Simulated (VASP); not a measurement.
Runs of VASP 6.6.1 on Cu2O. The structure is that of space group Pn-3m (No. 224), or close to it. The cells are those of the table. 

```tsv
cell	gap on the mesh (eV)	pressure (GPa)
a = 4.255, b = 4.255, c = 4.371 Å, 6 atoms	0.46	1.0
a = 4.298 Å, 6 atoms	0.48	(c)
a = 4.255 Å, 6 atoms	(b)	4.5
a = 4.384, b = 4.259, c = 4.259 Å, 6 atoms	0.45	0.4
a = 4.212, b = 4.212, c = 4.444 Å, 6 atoms	0.44	1.3
a = 4.341 Å, 6 atoms	(a)	-2.5
a = 4.212, b = 4.338, c = 4.338 Å, 6 atoms	0.44	0.8
```

Alike in all rows: task single point; level PBE; potentials or basis VASP PAW PBE potentials, release 64 (Cu, O); no spin polarisation; k mesh 8 × 8 × 8; cutoff (eV) 600; smearing gaussian 0.02 eV.

Question: Fill in the values left out.

Answer: (a) 0.42; (b) 0.55; (c) 0.6.

Caveats: semilocal functionals underestimate gaps, and a narrow one can read as zero; the cell stands under pressure (at least some runs).

A k mesh can miss the band edges.

Cost: 7 timed runs behind this (PBE single point; inputs of 6 atoms) took 2.8 to 6.4 min of wall time each (median 3.5 min), on one MPI rank of Intel Xeon 8259CL or virtual AMD Turin. Launch command: `mpirun -np 1 vasp_std > vasp.out`. The hosts were shared with other jobs.
